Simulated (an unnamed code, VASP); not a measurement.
# Two plane-wave programs on Be4Ge3Pt

The input INCAR:

```
  PREC = Accurate
  ENCUT = 600
  EDIFF = 1E-6
  ISMEAR = 0
  SIGMA = 0.1
  LREAL = False
  LASPH = True
  NELM = 80
  ALGO = Normal
  ISIF = 3
  LWAVE = False
  LCHARG = False
  GGA = PE
  IBRION = 2
  NSW = 90
  EDIFFG = -0.04
```

Contents of KPOINTS:

```
regular mesh
0
Gamma
  4 4 4
```

Contents of POSCAR:

```
Be4Ge3Pt
1.0
    4.8419015290      0.0000000000      0.0000000000
    0.0000000000      4.8419015290      0.0000000000
    0.0000000000      0.0000000000      4.8419015290
Be Ge Pt
4 3 1
Direct
    0.2350000000      0.2350000000      0.2350000000
    0.2350000000      0.7650000000      0.7650000000
    0.7650000000      0.7650000000      0.2350000000
    0.7650000000      0.2350000000      0.7650000000
    0.5000000000      0.0000000000      0.0000000000
    0.0000000000      0.5000000000      0.0000000000
    0.0000000000      0.0000000000      0.5000000000
    0.0000000000      0.0000000000      0.0000000000
```

Input for the unnamed code:

```yaml
crystal:
  lattice:
    - [4.841901529, 0.0, 0.0]
    - [0.0, 4.841901529, 0.0]
    - [0.0, 0.0, 4.841901529]
  atoms:
    - { symbol: Be, position: [0.235, 0.235, 0.235] }
    - { symbol: Be, position: [0.235, 0.765, 0.765] }
    - { symbol: Be, position: [0.765, 0.765, 0.235] }
    - { symbol: Be, position: [0.765, 0.235, 0.765] }
    - { symbol: Ge, position: [0.5, 0.0, 0.0] }
    - { symbol: Ge, position: [0.0, 0.5, 0.0] }
    - { symbol: Ge, position: [0.0, 0.0, 0.5] }
    - { symbol: Pt, position: [0.0, 0.0, 0.0] }
basis:
  ecutwfc: 420
kpoints:
  mp_grid: { grid: [4, 4, 4] }
hamiltonian:
  xc: pbe
scf:
  occupations: { method: gaussian, width: 0.1 }
  lower_state_search: "off"
output:
  forces: true
  stress: true
  eigenvalues: true
relax:
  adjacent_minimum: "off"
  f_tol: 0.04
  max_steps: 70
  cell: { stress_tol: 0.4 }
```

Alike in both runs: task relaxation of cell and atoms; functional PBE; k mesh 4 × 4 × 4; occupations gaussian, width 0.1 eV; no spin polarisation.

|  | VASP | unnamed code |
| --- | --- | --- |
| version | VASP 6.6.1 | unnamed code |
| potentials or method | VASP PAW PBE potentials, release 64 (Be, Ge_d, Pt), cutoff 600 eV | scalar-relativistic, plane waves, PAW |
| valence electrons in the cell | 60 | 68 |

The unnamed code gave:

| Quantity | Value |
| --- | --- |
| gap on the k mesh at the Fermi level, each at its own relaxed structure (eV) | none |
| relaxed volume (Å³/atom) | 15.55 |
| relaxed cell length with the largest relative difference (Å) | 4.992 |

Q: Estimate VASP's values.

A: gap on the k mesh at the Fermi level, each at its own relaxed structure (eV): none; relaxed volume (Å³/atom): 18.56; relaxed cell length with the largest relative difference (Å): 5.295.

A gap of «none» marks a metal or a gap that the smearing closes. One of these differences is far larger than is usual between the two programs; its cause wasn't traced. VASP's potentials hold 60 valence electrons a cell and the unnamed code's 68, so a difference there can come from the potentials and not from the codes.

Neither program's run includes spin-orbit coupling. Noted on VASP's run: the volume moved by over 15 %.

Cost of the runs:

- unnamed code: 61 s of wall time on 1 thread of an Arm Neoverse V2, started by `dft run input.yaml --threads 1 --pin off --max-ram 2560MiB --backend cpu --events-out ev --progress --plain --runs-dir out`.

Each time is that of a single run on a host shared with other jobs, which can slow it. The unnamed code's time covers its whole relaxation, of 13 steps. The unnamed code was a development build. These times show the scale of the cost.
